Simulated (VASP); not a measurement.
# Sr (P6_3/mmc) in VASP: notebook

Sr is run at these levels: PBEsol; tasks: single point, relaxation of cell and atoms.

Program: VASP 6.6.1. These are calculated values, not measurements. Logs are shortened: lines on timing, memory, paths and dates and some standing lists are left out, and cuts for length are marked.

## 1. The cell of the first run

The structure is hexagonal, space group P6_3/mmc (No. 194). Conventional cell: a = 4.195 Å, b = 4.195 Å, c = 6.874 Å, α = 90.00°, β = 90.00°, γ = 120.00°. Sr (site symmetry -6m2) has 12 Sr at 4.20 Å within 5.5 Å.

This isn't the form of Sr at room conditions, which is fcc.

## 2. Single point, PBEsol

INCAR reads:

```
SYSTEM = Sr
PREC     = Accurate       ! precision mode
ENCUT    = 520            ! plane-wave cutoff, eV
EDIFF    = 1E-6           ! SCF threshold, eV
ISMEAR   = 0              ! smearing method
SIGMA    = 0.1            ! smearing width, eV
LREAL    = .False.        ! projectors in reciprocal space
LASPH    = .True.         ! aspherical terms in the spheres
NELM     = 60             ! most SCF steps
ALGO     = Fast           ! electronic algorithm
ISIF     = 2              ! what is computed and relaxed
LWAVE    = .False.        ! write WAVECAR
LCHARG   = .False.        ! write CHGCAR
GGA      = PS             ! functional
NBANDS   = 17             ! bands
```

KPOINTS reads:

```
regular mesh
0
Gamma
  12 12 6
  0 0 0
```

POSCAR reads:

```
Sr
1.0
    4.1954457434      0.0000000000      0.0000000000
   -2.0977228717      3.6333625940      0.0000000000
    0.0000000000      0.0000000000      6.8736555824
Sr
2
Direct
    0.3333333333      0.6666666667      0.2500000000
    0.6666666667      0.3333333333      0.7500000000
```

Potentials or basis: VASP PAW PBE potentials, release 64 (Sr_sv).

Run with:

```bash
cat potpaw_PBE.64/Sr_sv/POTCAR > POTCAR
mpirun -np 1 vasp_std > vasp.out
```

OUTCAR:

```text
SYSTEM = Sr
   PREC = Accurate
   ENCUT = 520
   EDIFF = 1E-6
   ISMEAR = 0
   LREAL = .False.
   LASPH = .True.
   NELM = 60
   ISIF = 2
   GGA = PS

 ion  position               nearest neighbor table
   1  0.333  0.667  0.250-   2 4.20   2 4.20   2 4.20   2 4.20   2 4.20   2 4.20
   2  0.667  0.333  0.750-   1 4.20   1 4.20   1 4.20   1 4.20   1 4.20   1 4.20

  LATTYP: Found a hexagonal cell.
 ALAT       =     4.1954457434
 C/A-ratio  =     1.6383612142

  Lattice vectors:

 A1 = (   4.1954457434,   0.0000000000,   0.0000000000)
 A2 = (  -2.0977228717,   3.6333625940,   0.0000000000)
 A3 = (   0.0000000000,   0.0000000000,   6.8736555824)

Analysis of symmetry for initial positions (statically):
=====================================================================
 Subroutine PRICEL returns:
 Original cell was already a primitive cell.

 Routine SETGRP: Setting up the symmetry group for a
 hexagonal supercell.

 Subroutine GETGRP returns: Found 24 space group operations
 (whereof 12 operations were pure point group operations)
 out of a pool of 24 trial point group operations.

The static configuration has the point symmetry D_3d.
 The point group associated with its full space group is D_6h.

Analysis of symmetry for dynamics (positions and initial velocities):
=====================================================================
 Subroutine PRICEL returns:
 Original cell was already a primitive cell.

 Routine SETGRP: Setting up the symmetry group for a
 hexagonal supercell.

 Subroutine GETGRP returns: Found 24 space group operations
 (whereof 12 operations were pure point group operations)
 out of a pool of 24 trial point group operations.

The dynamic configuration has the point symmetry D_3d.
 The point group associated with its full space group is D_6h.

 Subroutine INISYM returns: Found 24 space group operations
 (whereof 12 operations are pure point group operations),
 and found     1 'primitive' translations

----------------------------------------------------------------------------------------

                                     Primitive cell

  volume of cell :     104.7791

  direct lattice vectors                    reciprocal lattice vectors
     4.195445743  0.000000000  0.000000000     0.238353696  0.137613571  0.000000000
    -2.097722872  3.633362594  0.000000000     0.000000000  0.275227141  0.000000000
     0.000000000  0.000000000  6.873655582     0.000000000  0.000000000  0.145482995

[... 83 lines left out ...]
   EDIFF  = 0.1E-05   stopping-criterion for ELM
   LREAL  =      F    real-space projection
   EDIFFG = 0.1E-04   stopping-criterion for IOM
   NSW    =      0    number of steps for IOM
   IBRION =     -1    ionic relax: 0-MD 1-quasi-New 2-CG
   NFREE  =      0    steps in history (QN), initial steepest desc. (CG)
   ISIF   =      2    stress and relaxation
   ISYM   =      2    0-nonsym 1-usesym 2-fastsym
   POTIM  = 0.5000    time-step for ionic-motion
   TEBEG  =    0.0;   TEEND  =   0.0 temperature during run
   PSTRESS=    0.0 pullay stress
   NELECT =      20.0000    total number of electrons
   NUPDOWN=      -1.0000    fix difference up-down
   EMIN   =  10.00;   EMAX   =-10.00  energy-range for DOS
   EFERMI =   0.00;   METHOD = LEGACY
   ISMEAR =     0;   SIGMA  =   0.10  broadening in eV -4-tet -1-fermi 0-gaus
   EFERMI_NEDOS =   21; number of points for ismear=-14 and -15
   IALGO  =     68    algorithm
   IMIX   =      4    mixing-type and parameters
     AMIX     =   0.40;   BMIX     =  1.00
     AMIX_MAG =   1.60;   BMIX_MAG =  1.00
  volume/ion in A,a.u.               =      52.39       353.54
  Fermi-wavevector in a.u.,A,eV,Ry     =   0.942598  1.781252 12.088660  0.888491
  Thomas-Fermi vector in A             =   2.070223
   LORBIT       =      0    0 simple, 1 ext, 2 COOP (PROOUT), +10 PAW based schemes
   GGA     = PS    functional components
   LHFCALC =     F    Hartree Fock is set to
   AEXX    =    0.0000 exact exchange contribution
   IVDW    =     0    specifies the selected vdW correction
   LEPSILON=     F    determine dielectric tensor
   LRPA    =     F    only Hartree local field effects (RPA)
 non-spin polarized calculation
 RMM-DIIS sequential band-by-band and
 Gauss-broadening in eV      SIGMA  =   0.10
  energy-cutoff  :      520.00
  volume of cell :      104.78
 maximum number of plane-waves:      2848
 NGX is ok and might be reduce to    32
   NGX = 15   NGY = 15   NGZ = 25

 number of electron      20.0000000 magnetization

 Free energy of the ion-electron system (eV)
  ---------------------------------------------------
  ext. energy  EPLUGINS =         0.00000000
  ---------------------------------------------------
  free energy    TOTEN  =        -3.67575985 eV

  energy without entropy =       -3.66268724  energy(sigma->0) =       -3.66922354

 E-fermi :   1.6839     XC(G=0):  -7.5836

 val. band max:        1.6776795287   @ k =   0.3333  -0.0000   0.0000
 cond. band min:       1.6857823423   @ k =   0.4167   0.0000   0.0000
 fundamental gap:      0.0081028135
 Fermi energy:         1.6839151527

 k-point     1 :       0.0000    0.0000    0.0000
  band No.  band energies     occupation
      1     -34.7749      2.00000
      2     -34.7574      2.00000
      3     -16.9005      2.00000
      4     -16.6992      2.00000
      5     -16.6992      2.00000
      6     -16.6676      2.00000
[... 457 lines left out ...]
      4     -16.8173      2.00000
      5     -16.7973      2.00000
      6     -16.7369      2.00000
[... 9 lines left out ...]
     16       5.2987      0.00000
     17       5.3877      0.00000

 [... further k-points ...]

------------------------ aborting loop because EDIFF is reached ----------------------------------------

  FORCE on cell =-STRESS in cart. coord.  units (eV):
  Direction    XX          YY          ZZ          XY          YZ          ZX
  --------------------------------------------------------------------------------------
  -------------------------------------------------------------------------------------
  Total        0.0052488      0.0052488      0.0088309      0.0000000      0.0000000      0.0000000
  in kB        0.0802602      0.0802602      0.1350338      0.0000000      0.0000000      0.0000000
  external PRESSURE =       0.0985180 kB  Pullay stress =       0.0000000 kB

 VOLUME and BASIS-vectors are now :
 -----------------------------------------------------------------------------
  energy-cutoff  :      520.00
  volume of cell :      104.78
      direct lattice vectors                 reciprocal lattice vectors
     4.195445743  0.000000000  0.000000000     0.238353696  0.137613571  0.000000000
    -2.097722872  3.633362594  0.000000000     0.000000000  0.275227141  0.000000000
     0.000000000  0.000000000  6.873655582     0.000000000  0.000000000  0.145482995

 POSITION                                       TOTAL-FORCE (eV/Angst)
 -----------------------------------------------------------------------------------
     -0.00000      2.42224      1.71841         0.000000      0.000000      0.000000
      2.09772      1.21112      5.15524        -0.000000     -0.000000      0.000000
 -----------------------------------------------------------------------------------
    total drift:                               -0.000000      0.000000     -0.000000

  FREE ENERGIE OF THE ION-ELECTRON SYSTEM (eV)
  ---------------------------------------------------
  free  energy   TOTEN  =        -3.6757598457 eV

  energy  without entropy=       -3.6626872418  energy(sigma->0) =       -3.66922354
```

stdout:

```text
POSCAR found type information on POSCAR Sr
 POSCAR found :  1 types and       2 ions
 scaLAPACK will be used
 -----------------------------------------------------------------------------
|                                                                             |
|                                                                             |
|     You enforced a specific xc type in the INCAR file but a different       |
|     I HOPE YOU KNOW WHAT YOU ARE DOING!                                     |
|                                                                             |
 -----------------------------------------------------------------------------

 LDA part: xc-table for (Slater+PW92), standard interpolation
 POSCAR, INCAR and KPOINTS ok, starting setup
 FFT: planning ... GRIDC
 FFT: planning ... GRID_SOFT
 FFT: planning ... GRID
 WAVECAR not read
 entering main loop
WARNING in EDDRMM: call to ZHEGV failed, returncode =   6  3     12
WARNING in EDDRMM: call to ZHEGV failed, returncode =   6  3      9
WARNING in EDDRMM: call to ZHEGV failed, returncode =   8  4     10
```

It took 2.4 min on 1 thread of Oxide Virtual Turin-like, shared host; peak memory 0.26 GiB.

Results:

* Free energy: -3.6758 eV
* Pressure: 0.0 GPa
* Band gap on the k mesh: zero (bands 10 and 11 overlap by 0.23 eV)

Caveat: the PAW data sets were made with another functional, which shifts forces and pressure a little.

## 3. Relaxation of cell and atoms, PBEsol

This run uses another cell than the first one, of 51.88 Å³/atom.

INCAR reads:

```
SYSTEM = Sr
ALGO = Fast ; EDIFF = 1E-6
EDIFFG = -0.01 ; ENCUT = 600
GGA = PS ; IBRION = 2
ISIF = 3 ; ISMEAR = 0
LASPH = .True. ; LCHARG = .False.
LREAL = .False. ; LWAVE = .False.
NELM = 60 ; NSW = 80
PREC = Accurate ; SIGMA = 0.1
```

KPOINTS reads:

```
k-points
0
Gamma
  12 12 6
  0 0 0
```

POSCAR reads:

```
Sr
1.0
    4.1903548633      0.0000000000      0.0000000000
   -2.0951774317      3.6289537625      0.0000000000
    0.0000000000      0.0000000000      6.8236389971
Sr
2
Direct
    0.3333333333      0.6666666667      0.2500000000
    0.6666666667      0.3333333333      0.7500000000
```

Potentials or basis: VASP PAW PBE potentials, release 64 (Sr_sv).

Run with:

```bash
cat potpaw_PBE.64/Sr_sv/POTCAR > POTCAR
mpirun -np 1 vasp_std > vasp.out
```

It took 17 min on 1 thread of Oxide Virtual Turin-like, shared host; peak memory 0.31 GiB.

Results (log left out):

```
Free energy                           : -3.6755 eV
Relaxed volume                        : 52.41 Å³/atom
Relaxed cell                          : a = 4.198 Å, b = 4.198 Å, c = 6.869 Å, α = 90.00°, β = 90.00°, γ = 120.00°
Space group after relaxing (to 0.1 Å) : P6_3/mmc (No. 194)
Energy gained by relaxing             : 0.3 meV/atom
Ionic steps                           : 10
Pressure after relaxing               : 0.0 GPa
Band gap on the k mesh                : zero (bands 10 and 11 overlap by 0.24 eV)
```

The path:
```tsv
step	energy change (eV)	largest force (eV/Å)	pressure (GPa)	volume (Å³)
1	0.0000	0.0000	0.13	103.76
2	-0.0005	0.0000	0.04	104.41
3	-0.0006	0.0000	0.01	104.70
4	-0.0006	0.0000	-0.06	105.29
5	-0.0006	0.0000	0.00	104.92
6	-0.0006	0.0000	-0.02	105.13
7	-0.0006	0.0000	-0.03	105.06
8	-0.0006	0.0000	-0.02	104.99
9	-0.0006	0.0000	-0.02	104.96
10	-0.0006	0.0000	0.00	104.83
```

Final structure:
```
Sr
1.0
     4.19783    0.00000    0.00000
    -2.09892    3.63543    0.00000
     0.00000    0.00000    6.86894
Sr
2
Cartesian
  0.0000 2.4236 1.7172
  2.0989 1.2118 5.1517
```

Levels at points of the mesh, in eV from the Fermi level:
```tsv
k point	band 6	band 7	band 8	band 9	band 10	band 11	band 12	band 13	band 14
(0.00, 0.00, 0.00)	-18.35	-18.35	-18.35	-3.76	-1.20	0.11	2.32	2.32	2.32
(0.50, 0.00, 0.00)	-18.44	-18.41	-18.39	-1.15	-0.55	0.01	0.21	1.34	1.93
(0.00, 0.00, 0.50)	-18.37	-18.37	-18.37	-2.78	-2.78	1.26	1.26	2.32	2.32
(0.50, 0.00, 0.50)	-18.41	-18.41	-18.41	-0.87	-0.87	0.28	0.28	1.32	1.32
```

Caveat: the PAW data sets were made with another functional, which shifts forces and pressure a little.
